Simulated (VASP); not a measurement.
# B27P26C (a cell with a defect) in VASP: notebook

B27P26C (a cell with a defect) is run at these levels: PBE; tasks: electric field gradients.

Everything below comes from runs of VASP 6.6.1. Logs are shortened: lines on timing, memory, paths and dates and some standing lists are left out, and cuts for length are marked.

## Step 1: The cell of the first run

The cell holds a defect, 54 atoms: a = 9.627 Å, b = 9.627 Å, c = 9.627 Å, α = 60.00°, β = 60.00°, γ = 60.00°.

## Step 2: Electric field gradients, PBE, collinear spin

INCAR reads:

```
PREC     = Accurate       # precision mode
ENCUT    = 520            # plane-wave cutoff, eV
EDIFF    = 1E-8           # SCF threshold, eV
ISMEAR   = -1             # smearing method
SIGMA    = 0.01           # smearing width, eV
LREAL    = Auto         
LASPH    = T              # aspherical terms in the spheres
NELM     = 150            # most SCF steps
ALGO     = Normal         # electronic algorithm
ISIF     = 2              # what is computed and relaxed
LWAVE    = F              # write WAVECAR
LCHARG   = F              # write CHGCAR
ISPIN    = 2              # spin polarisation
MAGMOM   = 0 0 0 0 0 0 0 0 0 0 0 0 0 0 0 0 0 0 0 0 0 0 0 0 0 0 0 1 0 0 0 0 0 0 0 0 0 0 0 0 0 0 0 0 0 0 0 0 0 0 0 0 0 0 # initial moments
LORBIT   = 11             # projections on sites
GGA      = PE             # functional
LEFG     = T            
NBANDS   = 144            # bands
LUSENCCL = F
```

KPOINTS reads:

```
regular mesh
0
Gamma
  3 3 3
```

POSCAR reads:

```
B27P26C
1.0
    0.0000000000      6.8070000000      6.8070000000
    6.8070000000      0.0000000000      6.8070000000
    6.8070000000      6.8070000000      0.0000000000
B C P
27 1 26
Direct
    0.0000000000      0.0000000000      0.0000000000
    0.0000000000      0.0000000000      0.3333333333
    0.0000000000      0.0000000000      0.6666666667
    0.0000000000      0.3333333333      0.0000000000
    0.0000000000      0.3333333333      0.3333333333
    0.0000000000      0.3333333333      0.6666666667
    0.0000000000      0.6666666667      0.0000000000
    0.0000000000      0.6666666667      0.3333333333
    0.0000000000      0.6666666667      0.6666666667
    0.3333333333      0.0000000000      0.0000000000
    0.3333333333      0.0000000000      0.3333333333
    0.3333333333      0.0000000000      0.6666666667
    0.3333333333      0.3333333333      0.0000000000
    0.3333333333      0.3333333333      0.3333333333
    0.3333333333      0.3333333333      0.6666666667
    0.3333333333      0.6666666667      0.0000000000
    0.3333333333      0.6666666667      0.3333333333
    0.3333333333      0.6666666667      0.6666666667
    0.6666666667      0.0000000000      0.0000000000
    0.6666666667      0.0000000000      0.3333333333
    0.6666666667      0.0000000000      0.6666666667
    0.6666666667      0.3333333333      0.0000000000
    0.6666666667      0.3333333333      0.3333333333
    0.6666666667      0.3333333333      0.6666666667
    0.6666666667      0.6666666667      0.0000000000
    0.6666666667      0.6666666667      0.3333333333
    0.6666666667      0.6666666667      0.6666666667
    0.0833333333      0.0833333333      0.0833333333
    0.0833333333      0.0833333333      0.4166666667
    0.0833333333      0.0833333333      0.7500000000
    0.0833333333      0.4166666667      0.0833333333
    0.0833333333      0.4166666667      0.4166666667
    0.0833333333      0.4166666667      0.7500000000
    0.0833333333      0.7500000000      0.0833333333
    0.0833333333      0.7500000000      0.4166666667
    0.0833333333      0.7500000000      0.7500000000
    0.4166666667      0.0833333333      0.0833333333
    0.4166666667      0.0833333333      0.4166666667
    0.4166666667      0.0833333333      0.7500000000
    0.4166666667      0.4166666667      0.0833333333
    0.4166666667      0.4166666667      0.4166666667
    0.4166666667      0.4166666667      0.7500000000
    0.4166666667      0.7500000000      0.0833333333
    0.4166666667      0.7500000000      0.4166666667
    0.4166666667      0.7500000000      0.7500000000
    0.7500000000      0.0833333333      0.0833333333
    0.7500000000      0.0833333333      0.4166666667
    0.7500000000      0.0833333333      0.7500000000
    0.7500000000      0.4166666667      0.0833333333
    0.7500000000      0.4166666667      0.4166666667
    0.7500000000      0.4166666667      0.7500000000
    0.7500000000      0.7500000000      0.0833333333
    0.7500000000      0.7500000000      0.4166666667
    0.7500000000      0.7500000000      0.7500000000
```

Potentials or basis: VASP PAW PBE potentials, release 64 (B, C, P).

On the command line:

```bash
$ cat potpaw_PBE.64/B/POTCAR potpaw_PBE.64/C/POTCAR potpaw_PBE.64/P/POTCAR > POTCAR
$ mpirun -np 1 vasp_std > vasp.out
```

OUTCAR:

```text
PREC = Accurate
   ENCUT = 520
   EDIFF = 1E-8
   ISMEAR = -1
   LREAL = Auto
   LASPH = T
   NELM = 150
   ISIF = 2
   ISPIN = 2
   LORBIT = 11
   GGA = PE

 ion  position               nearest neighbor table
   1  0.000  0.000  0.000-  28 1.97  30 1.97  34 1.97  46 1.97
   2  0.000  0.000  0.333-  28 1.97  29 1.97  35 1.97  47 1.97
   3  0.000  0.000  0.667-  30 1.97  29 1.97  36 1.97  48 1.97
   4  0.000  0.333  0.000-  28 1.97  31 1.97  33 1.97  49 1.97
   5  0.000  0.333  0.333-  50 1.97  31 1.97  29 1.97  32 1.97
   6  0.000  0.333  0.667-  30 1.97  32 1.97  33 1.97  51 1.97
[... 46 lines left out ...]
  53  0.750  0.750  0.417-   8 1.97  20 1.97  26 1.97  27 1.97
  54  0.750  0.750  0.750-  27 1.97  21 1.97  25 1.97   9 1.97

  LATTYP: Found a face centered cubic cell.
 ALAT       =    13.6140000000

  Lattice vectors:

 A1 = (   0.0000000000,   6.8070000000,   6.8070000000)
 A2 = (   6.8070000000,   0.0000000000,   6.8070000000)
 A3 = (   6.8070000000,   6.8070000000,   0.0000000000)

Analysis of symmetry for initial positions (statically):
=====================================================================
 Subroutine PRICEL returns:
 Original cell was already a primitive cell.

 Routine SETGRP: Setting up the symmetry group for a
 face centered cubic supercell.

 Subroutine GETGRP returns: Found 24 space group operations
 (whereof  6 operations were pure point group operations)
 out of a pool of 48 trial point group operations.

The static configuration has the point symmetry C_3v.
 The point group associated with its full space group is T_d .

Analysis of symmetry for dynamics (positions and initial velocities):
=====================================================================
 Subroutine PRICEL returns:
 Original cell was already a primitive cell.

 Routine SETGRP: Setting up the symmetry group for a
 face centered cubic supercell.

 Subroutine GETGRP returns: Found 24 space group operations
 (whereof  6 operations were pure point group operations)
 out of a pool of 48 trial point group operations.

The dynamic configuration has the point symmetry C_3v.
 The point group associated with its full space group is T_d .

Analysis of structural, dynamic, and magnetic symmetry:
[... 1247 lines left out ...]
     6.807000000  0.000000000  6.807000000     0.073453798 -0.073453798  0.073453798
     6.807000000  6.807000000  0.000000000     0.073453798  0.073453798 -0.073453798

 POSITION                                       TOTAL-FORCE (eV/Angst)
 -----------------------------------------------------------------------------------
      0.00000      0.00000      0.00000         1.443170      1.443170      1.443170
      2.26900      2.26900      0.00000        -1.443170     -1.443170      1.443170
      4.53800      4.53800      0.00000        -0.000000      0.000000      0.088018
      2.26900      0.00000      2.26900        -1.443170      1.443170     -1.443170
      4.53800      2.26900      2.26900         0.000377      0.026064      0.026064
      6.80700      4.53800      2.26900        -0.026064     -0.000377      0.026064
[... 46 lines left out ...]
      7.94150      7.94150     10.21050        -0.000000      0.000000      0.038719
     10.21050     10.21050     10.21050         0.017947      0.017947      0.017947
 -----------------------------------------------------------------------------------
    total drift:                               -0.000001     -0.000001     -0.000001

  FREE ENERGIE OF THE ION-ELECTRON SYSTEM (eV)
  ---------------------------------------------------
  free  energy   TOTEN  =      -348.9810475324 eV

  energy  without entropy=     -348.9712474889  energy(sigma->0) =     -348.97614751

 Electric field gradients (V/A^2)
---------------------------------------------------------------------
 ion       V_xx      V_yy      V_zz      V_xy      V_xz      V_yz
---------------------------------------------------------------------
   1       0.000     0.000     0.000     1.191     1.191     1.191
   2       0.000     0.000    -0.000     1.191    -1.191    -1.191
   3       0.026     0.026    -0.051    -0.492     0.000     0.000
   4       0.000    -0.000     0.000    -1.191     1.191    -1.191
   5      -0.092     0.046     0.046    -0.008    -0.008     0.347
   6       0.046    -0.092     0.046    -0.008    -0.347     0.008
[... 46 lines left out ...]
  53       0.148     0.148    -0.296     1.020    -0.000    -0.000
  54      -0.000     0.000     0.000     0.421     0.421     0.421
---------------------------------------------------------------------

 Electric field gradients after diagonalization (V/A^2)
 (convention: |V_zz| > |V_xx| > |V_yy|)
----------------------------------------------------------------------
 ion       V_xx      V_yy      V_zz     asymmetry (V_yy - V_xx)/ V_zz
----------------------------------------------------------------------
   1      -1.191    -1.191     2.382       0.000
   2      -1.191    -1.191     2.382       0.000
   3      -0.466    -0.051     0.517       0.803
   4      -1.191    -1.191     2.382       0.000
   5      -0.301    -0.092     0.393       0.533
   6      -0.301    -0.092     0.393       0.533
[... 46 lines left out ...]
  53      -0.872    -0.296     1.168       0.493
  54      -0.421    -0.421     0.842       0.000
----------------------------------------------------------------------

           NMR quadrupolar parameters

 Cq : quadrupolar parameter    Cq=e*Q*V_zz/h
 eta: asymmetry parameters     (V_yy - V_xx)/ V_zz
 Q  : nuclear electric quadrupole moment in mb (millibarn)
----------------------------------------------------------------------
 ion       Cq(MHz)       eta       Q (mb)
----------------------------------------------------------------------
   1       0.006       0.000       1.000
   2       0.006       0.000       1.000
   3       0.001       0.803       1.000
   4       0.006       0.000       1.000
   5       0.001       0.533       1.000
   6       0.001       0.533       1.000
[... 46 lines left out ...]
  53       0.003       0.493       1.000
  54       0.002       0.000       1.000
----------------------------------------------------------------------

 total charge

# of ion       s       p       d       tot
------------------------------------------
    1        0.655   1.172   0.000   1.827
    2        0.655   1.172   0.000   1.827
    3        0.670   1.270   0.000   1.940
    4        0.655   1.172   0.000   1.827
    5        0.669   1.270   0.000   1.939
    6        0.669   1.270   0.000   1.939
[... 46 lines left out ...]
   53        0.993   1.574   0.000   2.568
   54        0.993   1.574   0.000   2.568
--------------------------------------------------
tot         44.688  76.131   0.000 120.819

 magnetization (x)

# of ion       s       p       d       tot
------------------------------------------
    1        0.000   0.013   0.000   0.013
    2        0.000   0.013   0.000   0.013
    3        0.000   0.009   0.000   0.010
    4        0.000   0.013   0.000   0.013
    5        0.000   0.006   0.000   0.006
    6        0.000   0.006   0.000   0.006
[... 46 lines left out ...]
   53       -0.000   0.003   0.000   0.003
   54       -0.000   0.003   0.000   0.003
--------------------------------------------------
tot          0.009   0.375   0.000   0.384
```

Wall time 6.9 min (1 × NVIDIA H100 80GB with 1 thread of AMD EPYC 7R13 (Zen 3), shared host); peak memory 2 GiB.

What came out:

* Free energy: -348.9810 eV
* Pressure: -1.4 GPa
* Largest force: 2.500 eV/Å
* Net moment: 0.59 μB per cell
* Site moments: B +0.01; C +0.04; P +0.01, +0.00 (each value once) μB
* Largest electric field gradient by atom: B +2.4, +0.5, +0.4, -0.0, +0.1 (each value once); C -0.0; P -9.5, +1.3, +0.8, +1.2 (each value once) V/Å²
* Valence electrons inside the program's atomic spheres: B 1.83, 1.94 (each value once); C 2.15; P 2.57

Forces on the atoms (eV/Å):
```
B    1.443  1.443  1.443
B   -1.443 -1.443  1.443
B    0.000  0.000  0.088
B   -1.443  1.443 -1.443
B    0.000  0.026  0.026
B   -0.026  0.000  0.026
B    0.000  0.088  0.000
B   -0.026  0.026  0.000
B   -0.088  0.000  0.000
B    1.443 -1.443 -1.443
B    0.026  0.000  0.026
B    0.000 -0.026  0.026
B    0.026  0.026  0.000
B    0.000  0.000  0.000
B   -0.026 -0.026  0.000
B    0.000  0.026 -0.026
B   -0.026  0.000 -0.026
B   -0.012  0.012  0.012
B    0.088  0.000  0.000
B    0.026 -0.026  0.000
B    0.000 -0.088  0.000
B    0.026  0.000 -0.026
B    0.000 -0.026 -0.026
B    0.012 -0.012  0.012
B    0.000  0.000 -0.088
B    0.012  0.012 -0.012
B   -0.012 -0.012 -0.012
C    0.000  0.000  0.000
P   -0.216 -0.216 -0.081
P    0.216  0.216 -0.081
P   -0.216 -0.081 -0.216
P    0.030 -0.030 -0.030
P    0.081  0.216 -0.216
P    0.216 -0.081  0.216
P    0.081 -0.216  0.216
P    0.018 -0.018 -0.018
P   -0.081 -0.216 -0.216
P   -0.030  0.030 -0.030
P    0.216  0.081 -0.216
P   -0.030 -0.030  0.030
P    0.030  0.030  0.030
P    0.000  0.000 -0.039
P    0.216 -0.216  0.081
P    0.000 -0.039  0.000
P    0.039  0.000  0.000
P   -0.081  0.216  0.216
P   -0.216  0.081  0.216
P   -0.018  0.018 -0.018
P   -0.216  0.216  0.081
P   -0.039  0.000  0.000
P    0.000  0.039  0.000
P   -0.018 -0.018  0.018
P    0.000  0.000  0.039
P    0.018  0.018  0.018
```

Electric field gradients, principal values (V/Å²):
```
atom   least  middle  greatest (by size)
 1 B  -1.191  -1.191               2.382
 2 B  -1.191  -1.191               2.382
 3 B  -0.051  -0.466               0.517
 4 B  -1.191  -1.191               2.382
 5 B  -0.092  -0.301               0.393
 6 B  -0.092  -0.301               0.393
 7 B  -0.051  -0.466               0.517
 8 B  -0.092  -0.301               0.393
 9 B  -0.051  -0.466               0.517
10 B  -1.191  -1.191               2.382
11 B  -0.092  -0.301               0.393
12 B  -0.092  -0.301               0.393
13 B  -0.092  -0.301               0.393
14 B   0.000   0.000               0.000
15 B  -0.092  -0.301               0.393
16 B  -0.092  -0.301               0.393
17 B  -0.092  -0.301               0.393
18 B  -0.032  -0.032               0.064
19 B  -0.051  -0.466               0.517
20 B  -0.092  -0.301               0.393
21 B  -0.051  -0.466               0.517
22 B  -0.092  -0.301               0.393
23 B  -0.092  -0.301               0.393
24 B  -0.032  -0.032               0.064
25 B  -0.051  -0.466               0.517
26 B  -0.032  -0.032               0.064
27 B  -0.032  -0.032               0.065
28 C  -0.001  -0.001               0.001
29 P   4.147   5.335              -9.481
30 P   4.147   5.334              -9.481
31 P   4.147   5.335              -9.481
32 P  -0.661  -0.661               1.321
33 P   4.146   5.335              -9.481
34 P   4.147   5.334              -9.481
35 P   4.146   5.335              -9.481
36 P  -0.421  -0.421               0.842
37 P   4.147   5.335              -9.481
38 P  -0.661  -0.661               1.321
39 P   4.146   5.335              -9.481
40 P  -0.661  -0.661               1.321
41 P  -0.661  -0.661               1.321
42 P  -0.296  -0.873               1.169
43 P   4.146   5.335              -9.481
44 P  -0.296  -0.873               1.169
45 P  -0.296  -0.872               1.168
46 P   4.147   5.334              -9.481
47 P   4.146   5.335              -9.481
48 P  -0.421  -0.421               0.842
49 P   4.146   5.335              -9.481
50 P  -0.296  -0.873               1.169
51 P  -0.296  -0.872               1.168
52 P  -0.421  -0.421               0.842
53 P  -0.296  -0.872               1.168
54 P  -0.421  -0.421               0.842
```

Caveat: without QUAD_EFG the Cq values of the log hold for a quadrupole moment of 1 mb, not for the nuclei.

[end of part 1 of 2]
